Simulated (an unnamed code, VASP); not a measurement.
# Ga2SeS3 in VASP and in the unnamed code

```
Ga Se S
1.0
    -1.85017    1.85017    8.35172
     1.85017   -1.85017    8.35172
     1.85017    1.85017   -8.35172
Ga Se S
2 1 3
Direct
  0.82692 0.82692 0.00000
  0.17308 0.17308 0.00000
  0.50000 0.50000 0.00000
  0.67853 0.67853 0.00000
  0.00000 0.00000 0.00000
  0.32147 0.32147 0.00000
```

Change from the starting cell: species swapped into the Na3BrCl2 type (I4/mmm, No. 139).

Alike in both runs: functional PBE; k mesh 4 × 4 × 4; occupations gaussian, width 0.15 eV; no spin polarisation.

The unnamed code relaxed the structure, and its values are those at the end. VASP's run is a single point on that final structure, the one shown.

```csv
,VASP,unnamed code
version,VASP 6.6.1,unnamed code
potentials or method,"VASP PAW PBE potentials, release 64 (Ga_d, Se, S)","scalar-relativistic, plane waves, PAW"
plane-wave cutoff (eV),520,420
valence electrons in the cell,50,60
```

|  | VASP | unnamed code | unnamed code less VASP |
| --- | --- | --- | --- |
| gap on the k mesh at the Fermi level (eV) | none | none | - |
| pressure (GPa) | 0.0 | 0.0 | -0.01 |
| rms of the force components (eV/Å) | 0.008 | 0.009 | +0.0004 |

A gap of «none» marks a metal or a gap that the smearing closes. With one functional, cell and mesh, what is left measures potentials, basis and numerics. VASP's potentials hold 50 valence electrons a cell and the unnamed code's 60, so a difference there can come from the potentials and not from the codes.

The k mesh is coarse, so the values compare programs but aren't converged.

How long it took:

- unnamed code: 37 s of wall time on 1 thread of an Intel Xeon Platinum 8259CL (Skylake/Cascade Lake), started by `dft run input.yaml --threads 1 --pin off --max-ram 2560MiB --backend cpu --events-out ev --progress --plain --runs-dir out`.

Each run was timed once on a host shared with other jobs, which can slow it. The unnamed code's time covers its whole relaxation, of 6 steps. The unnamed code was a development build. These times show the scale of the cost.
